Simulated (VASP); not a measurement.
# Cr (Pm-3n) in VASP: a series of runs, part 2 of 2

VASP 6.6.1. Earlier steps stand in the parts before.

**3. Relaxation of cell and atoms, revPBE**

This run uses another cell than the first one, of 11.99 Å³/atom, 1.009 times its volume.

Contents of INCAR:

```
SYSTEM = Cr
PREC = Accurate ; ENCUT = 600
EDIFF = 1E-6 ; ISMEAR = -1
SIGMA = 0.1 ; LREAL = .False.
LASPH = .True. ; NELM = 60
ALGO = Normal ; ISIF = 3
LWAVE = .False. ; LCHARG = .False.
GGA = RE ; IBRION = 2
NSW = 80 ; EDIFFG = -0.01
```

Contents of KPOINTS:

```
Automatic mesh
0
Gamma
  6 6 6
  0 0 0
```

Contents of POSCAR:

```
Cr
1.0
    4.5779058938      0.0000000000      0.0000000000
    0.0000000000      4.5779058938      0.0000000000
    0.0000000000      0.0000000000      4.5779058938
Cr
8
Direct
    0.0000000000      0.0000000000      0.0000000000
    0.5000000000      0.5000000000      0.5000000000
    0.2500000000      0.0000000000      0.5000000000
    0.7500000000      0.0000000000      0.5000000000
    0.5000000000      0.2500000000      0.0000000000
    0.5000000000      0.7500000000      0.0000000000
    0.0000000000      0.5000000000      0.2500000000
    0.0000000000      0.5000000000      0.7500000000
```

Potentials or basis: VASP PAW PBE potentials, release 64 (Cr_pv).

Started as:

```sh
$ cat potpaw_PBE.64/Cr_pv/POTCAR > POTCAR
$ mpirun -np 1 vasp_std > vasp.out
```

OUTCAR:

```text
SYSTEM = Cr
   PREC = Accurate
   ENCUT = 600
   EDIFF = 1E-6
   ISMEAR = -1
   LREAL = .False.
   LASPH = .True.
   NELM = 60
   ISIF = 3
   GGA = RE
   IBRION = 2
   NSW = 80
   EDIFFG = -0.01

 ion  position               nearest neighbor table
   1  0.000  0.000  0.000-   3 2.56   4 2.56   5 2.56   6 2.56   7 2.56   8 2.56   3 2.56   4 2.56
                             7 2.56   8 2.56   5 2.56   6 2.56
   2  0.500  0.500  0.500-   3 2.56   4 2.56   5 2.56   6 2.56   7 2.56   8 2.56   5 2.56   6 2.56
                             3 2.56   4 2.56   7 2.56   8 2.56
   3  0.250  0.000  0.500-   4 2.29   4 2.29   1 2.56   1 2.56   2 2.56   2 2.56   8 2.80   5 2.80
                             5 2.80   6 2.80   6 2.80   7 2.80   8 2.80   7 2.80
   4  0.750  0.000  0.500-   3 2.29   3 2.29   1 2.56   1 2.56   2 2.56   2 2.56   8 2.80   5 2.80
                             5 2.80   6 2.80   6 2.80   7 2.80   8 2.80   7 2.80
   5  0.500  0.250  0.000-   6 2.29   6 2.29   1 2.56   2 2.56   2 2.56   1 2.56   8 2.80   4 2.80
                             3 2.80   4 2.80   3 2.80   7 2.80   7 2.80   8 2.80
   6  0.500  0.750  0.000-   5 2.29   5 2.29   1 2.56   2 2.56   2 2.56   1 2.56   8 2.80   4 2.80
                             3 2.80   4 2.80   3 2.80   7 2.80   7 2.80   8 2.80
   7  0.000  0.500  0.250-   8 2.29   8 2.29   1 2.56   2 2.56   1 2.56   2 2.56   3 2.80   4 2.80
                             5 2.80   3 2.80   4 2.80   6 2.80   5 2.80   6 2.80
   8  0.000  0.500  0.750-   7 2.29   7 2.29   1 2.56   2 2.56   1 2.56   2 2.56   3 2.80   4 2.80
                             5 2.80   3 2.80   4 2.80   6 2.80   5 2.80   6 2.80

  LATTYP: Found a simple cubic cell.
 ALAT       =     4.5779058938

  Lattice vectors:

 A1 = (   4.5779058938,   0.0000000000,   0.0000000000)
 A2 = (   0.0000000000,   4.5779058938,   0.0000000000)
 A3 = (   0.0000000000,   0.0000000000,   4.5779058938)

Analysis of symmetry for initial positions (statically):
=====================================================================
 Subroutine PRICEL returns:
 Original cell was already a primitive cell.

 Routine SETGRP: Setting up the symmetry group for a
 simple cubic supercell.

 Subroutine GETGRP returns: Found 48 space group operations
 (whereof 24 operations were pure point group operations)
 out of a pool of 48 trial point group operations.

The static configuration has the point symmetry T_h .
 The point group associated with its full space group is O_h .

Analysis of symmetry for dynamics (positions and initial velocities):
=====================================================================
 Subroutine PRICEL returns:
 Original cell was already a primitive cell.

 Routine SETGRP: Setting up the symmetry group for a
 simple cubic supercell.

 Subroutine GETGRP returns: Found 48 space group operations
 (whereof 24 operations were pure point group operations)
 out of a pool of 48 trial point group operations.

The dynamic configuration has the point symmetry T_h .
 The point group associated with its full space group is O_h .

 Subroutine INISYM returns: Found 48 space group operations
 (whereof 24 operations are pure point group operations),
 and found     1 'primitive' translations

----------------------------------------------------------------------------------------

                                     Primitive cell

  volume of cell :      95.9402

  direct lattice vectors                    reciprocal lattice vectors
     4.577905894  0.000000000  0.000000000     0.218440489  0.000000000  0.000000000
     0.000000000  4.577905894  0.000000000     0.000000000  0.218440489  0.000000000
     0.000000000  0.000000000  4.577905894     0.000000000  0.000000000  0.218440489

  length of vectors
     4.577905894  4.577905894  4.577905894     0.218440489  0.218440489  0.218440489
[... 44 lines left out ...]
 ===========================================

 Found     20 irreducible k-points:

 Following reciprocal coordinates:
            Coordinates               Weight
  0.000000  0.000000  0.000000      1.000000
  0.166667  0.000000  0.000000      6.000000
  0.333333  0.000000  0.000000      6.000000
  0.500000  0.000000  0.000000      3.000000
  0.166667  0.166667  0.000000     12.000000
  0.333333  0.166667  0.000000     24.000000
[... 12 lines left out ...]
  0.500000  0.500000  0.333333      6.000000
  0.500000  0.500000  0.500000      1.000000
   k-points           NKPTS =     20   k-points in BZ     NKDIM =     20   number of bands    NBANDS=     57
   number of dos      NEDOS =    301   number of ions     NIONS =      8
   total plane-waves  NPLWV =  64000
   dimension x,y,z NGX =    40 NGY =   40 NGZ =   40
   dimension x,y,z NGXF=    80 NGYF=   80 NGZF=   80
   ions per type =               8
   NGX,Y,Z   is equivalent  to a cutoff of  14.53, 14.53, 14.53 a.u.
   NGXF,Y,Z  is equivalent  to a cutoff of  29.05, 29.05, 29.05 a.u.
 SYSTEM =  Cr
   PREC   = accura    normal or accurate (medium, high low for compatibility)
   ISTART =      0    job   : 0-new  1-cont  2-samecut
   ICHARG =      2    charge: 1-file 2-atom 10-const
   ISPIN  =      1    spin polarized calculation?
   LNONCOLLINEAR =      F non collinear calculations
   LSORBIT =      F    spin-orbit coupling
   LASPH  =      T    aspherical Exc in radial PAW
   ENCUT  =  600.0 eV  44.10 Ry    6.64 a.u.   9.14  9.14  9.14*2*pi/ulx,y,z
   NELM   =     60;   NELMIN=  2; NELMDL= -5     # of ELM steps
   EDIFF  = 0.1E-05   stopping-criterion for ELM
   LREAL  =      F    real-space projection
   EDIFFG = -.1E-01   stopping-criterion for IOM
   NSW    =     80    number of steps for IOM
   IBRION =      2    ionic relax: 0-MD 1-quasi-New 2-CG
   NFREE  =      1    steps in history (QN), initial steepest desc. (CG)
   ISIF   =      3    stress and relaxation
   ISYM   =      2    0-nonsym 1-usesym 2-fastsym
   POTIM  = 0.5000    time-step for ionic-motion
   TEBEG  =    0.0;   TEEND  =   0.0 temperature during run
   PSTRESS=    0.0 pullay stress
   NELECT =      96.0000    total number of electrons
   NUPDOWN=      -1.0000    fix difference up-down
   EMIN   =  10.00;   EMAX   =-10.00  energy-range for DOS
   EFERMI =   0.00;   METHOD = LEGACY
   ISMEAR =    -1;   SIGMA  =   0.10  broadening in eV -4-tet -1-fermi 0-gaus
   EFERMI_NEDOS =   21; number of points for ismear=-14 and -15
   IALGO  =     38    algorithm
   IMIX   =      4    mixing-type and parameters
     AMIX     =   0.40;   BMIX     =  1.00
     AMIX_MAG =   1.60;   BMIX_MAG =  1.00
  volume/ion in A,a.u.               =      11.99        80.93
  Fermi-wavevector in a.u.,A,eV,Ry     =   1.637439  3.094310 36.480015  2.681205
  Thomas-Fermi vector in A             =   2.728578
   LORBIT       =      0    0 simple, 1 ext, 2 COOP (PROOUT), +10 PAW based schemes
   GGA     = RE    functional components
   LHFCALC =     F    Hartree Fock is set to
   AEXX    =    0.0000 exact exchange contribution
   IVDW    =     0    specifies the selected vdW correction
   LEPSILON=     F    determine dielectric tensor
   LRPA    =     F    only Hartree local field effects (RPA)
 conjugate gradient relaxation of ions
 non-spin polarized calculation
  energy-cutoff  :      600.00
  volume of cell :       95.94
 maximum number of plane-waves:      3218
 NGX is ok and might be reduce to    40
   NGX = 19   NGY = 19   NGZ = 19

--------------------------------------- Ionic step        1  -------------------------------------------

 number of electron      95.9999979 magnetization

 Free energy of the ion-electron system (eV)
  ---------------------------------------------------
  ext. energy  EPLUGINS =         0.00000000
  ---------------------------------------------------
  free energy    TOTEN  =       -72.35031970 eV

  energy without entropy =      -72.14142701  energy(sigma->0) =      -72.24587336

------------------------ aborting loop because EDIFF is reached ----------------------------------------

  FORCE on cell =-STRESS in cart. coord.  units (eV):
  Direction    XX          YY          ZZ          XY          YZ          ZX
  --------------------------------------------------------------------------------------
  -------------------------------------------------------------------------------------
  Total       -1.4252775     -1.4252775     -1.4252775      0.0000000      0.0000000      0.0000000
  in kB      -23.8017802    -23.8017802    -23.8017802      0.0000000      0.0000000      0.0000000
  external PRESSURE =     -23.8017802 kB  Pullay stress =       0.0000000 kB
[... 71 lines left out ...]
--------------------------------------- Ionic step        3  -------------------------------------------

 number of electron      95.9999954 magnetization

 Free energy of the ion-electron system (eV)
  ---------------------------------------------------
  ext. energy  EPLUGINS =         0.00000000
  ---------------------------------------------------
  free energy    TOTEN  =       -72.35770090 eV

  energy without entropy =      -72.15103872  energy(sigma->0) =      -72.25436981

 E-fermi :  10.5146     XC(G=0): -13.4191

 val. band max:       10.4908956081   @ k =   0.5000   0.1667   0.0000
 cond. band min:      10.5391695056   @ k =   0.5000   0.3333   0.0000
 fundamental gap:      0.0482738975
 Fermi energy:        10.5146175052

 k-point     1 :       0.0000    0.0000    0.0000
  band No.  band energies     occupation
      1     -33.1752      2.00000
      2     -33.1752      2.00000
      3     -33.0719      2.00000
      4     -32.8722      2.00000
      5     -32.8722      2.00000
      6     -32.8722      2.00000
[... 1224 lines left out ...]
  FREE ENERGIE OF THE ION-ELECTRON SYSTEM (eV)
  ---------------------------------------------------
  free  energy   TOTEN  =       -72.3577009023 eV

  energy  without entropy=      -72.1510387247  energy(sigma->0) =      -72.25436981

 reached required accuracy - stopping structural energy minimisation
```

It took 3.8 min on 1 thread of AMD EPYC 9R45 (Zen 5), shared host; peak memory 0.26 GiB.

Results:

```
Free energy                            : -72.3577 eV
Relaxed volume                         : 11.87 Å³/atom
Relaxed cell                           : a = 4.562 Å, b = 4.562 Å, c = 4.562 Å, α = 90.00°, β = 90.00°, γ = 90.00°
Space group after relaxing (to 0.05 Å) : Pm-3n (No. 223)
Energy gained by relaxing              : 0.9 meV/atom
Ionic steps                            : 3
Pressure after relaxing                : 0.0 GPa
Band gap on the k mesh                 : zero (band 48 reaches 10.63 eV, above the bottom of band 49 at 10.23 eV)
```

The path:
```
step  energy change (eV)  largest force (eV/Å)  pressure (GPa)  volume (Å³)
   1              0.0000                0.0000           -2.38        95.94
   2              0.0104                0.0000            3.92        93.49
   3             -0.0074                0.0000           -0.01        94.97
```

Final structure:
```
Cr
1.0
     4.56238    0.00000    0.00000
     0.00000    4.56238    0.00000
     0.00000    0.00000    4.56238
Cr
8
Direct
  0.00000 0.00000 0.00000
  0.50000 0.50000 0.50000
  0.25000 0.00000 0.50000
  0.75000 0.00000 0.50000
  0.50000 0.25000 0.00000
  0.50000 0.75000 0.00000
  0.00000 0.50000 0.25000
  0.00000 0.50000 0.75000
```

Caveat: the PAW data sets were made with another functional, which shifts forces and pressure a little; the run has no spin polarisation.
